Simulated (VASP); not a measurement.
Here is a VASP 6.6.1 calculation.

Contents of INCAR:

```
SYSTEM = Mg
PREC = Accurate ; ENCUT = 600
EDIFF = 1E-6 ; ISMEAR = 0
SIGMA = 0.1 ; LREAL = .False.
LASPH = .True. ; NELM = 120
ALGO = Normal ; ISIF = 2
LWAVE = .False. ; LCHARG = .True.
GGA = PS ; LELF = .True.
LVHAR = .True. ; NBANDS = 9
GGA_COMPAT = .False.
```

KPOINTS

```
Automatic mesh
0
Gamma
  6 6 4
  0 0 0
```

The input POSCAR:

```
Mg
1.0
    3.2093000000      0.0000000000      0.0000000000
   -1.6046500000      2.7793353300      0.0000000000
    0.0000000000      0.0000000000      5.2103000000
Mg
2
Direct
    0.3333333300      0.6666666700      0.2500000000
    0.6666666700      0.3333333300      0.7500000000
```

Potentials or basis: VASP PAW PBE potentials, release 64 (Mg).

The run is started by

```sh
$ cat potpaw_PBE.64/Mg/POTCAR > POTCAR
$ mpirun -np 1 vasp_std > vasp.out
```

**Question.** What does it give for the band gap on the k mesh?

**Answer.** Zero (bands 2 and 3 overlap by 1.56 eV).

**Question.** Predict the pressure.

**Answer.** -1.1 GPa.

Stress tensor (GPa, compression positive):
```
-1.17  0.00  0.00
 0.00 -1.17  0.00
 0.00  0.00 -1.06
```

Caveat: the k points lie up to 0.38 Å⁻¹ apart, too coarse for converged energies and pressures of a metal; the PAW data sets were made with another functional, which shifts forces and pressure a little.

Timing: the PBEsol single point behind this (2 atoms in its input) took 14 s of wall time on one MPI rank of Intel Xeon 8481C. The host was shared with other jobs.
